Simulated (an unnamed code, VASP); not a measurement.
# Mg9O8: VASP beside the unnamed code

```
Mg O
1.0
     0.00000    4.07900    4.07900
     4.07900    0.00000    4.07900
     4.07900    4.07900    0.00000
Mg O
9 8
Direct
  0.00887 0.00848 0.00787
  0.00319 0.00337 0.50787
  0.00313 0.50842 0.00291
  0.02937 0.49350 0.49302
  0.50868 0.00319 0.00269
  0.49366 0.02916 0.49303
  0.49364 0.49347 0.02860
  0.45494 0.45474 0.45402
  0.59503 0.59465 0.59402
  0.25275 0.25266 0.25217
  0.24008 0.24000 0.76761
  0.23998 0.76814 0.23943
  0.23312 0.77898 0.77841
  0.76832 0.23980 0.23930
  0.77921 0.23296 0.77880
  0.77922 0.77939 0.23242
  0.74474 0.74464 0.74414
```

Alike in both runs: functional PBE; dispersion D3(BJ); k mesh 2 × 2 × 2; occupations fermi-dirac, width 0.05 eV; no spin polarisation.

The unnamed code relaxed the structure, and its values are those at the end. VASP's run is a single point on that final structure, the one shown.

|  | VASP | unnamed code |
| --- | --- | --- |
| version | VASP 6.6.1 | unnamed code |
| potentials or method | VASP PAW PBE potentials, release 64 (Mg, O) | scalar-relativistic, plane waves, PAW |
| plane-wave cutoff (eV) | 520 | 420 |
| valence electrons in the cell | 66 | 138 |

VASP gave:

| Quantity | Value |
| --- | --- |
| rms of the force components (eV/Å) | 0.035 |

What did the unnamed code give for the same quantities?

rms of the force components (eV/Å): 0.012.

VASP's potentials hold 66 valence electrons a cell and the unnamed code's 138, so a difference there can come from the potentials and not from the codes.

The k mesh is coarse, so the values compare programs but aren't converged.

Time and hardware:

|  | VASP | unnamed code |
| --- | --- | --- |
| wall time | not given | 101 s |
| run on | 1 core | 1 thread |
| processor | Intel Xeon Platinum 8259CL (Skylake/Cascade Lake) | Arm Neoverse V1 |
| launch command | `mpirun -np 1 vasp_std > vasp.out` | `dft run input.yaml --threads 1 --pin off --max-ram 3072MiB --backend cpu --events-out ev --progress --plain --runs-dir out` |

Each time is that of a single run on a shared host, so it is rough. The unnamed code's time covers its whole relaxation, of 24 steps. The unnamed code was a development build.
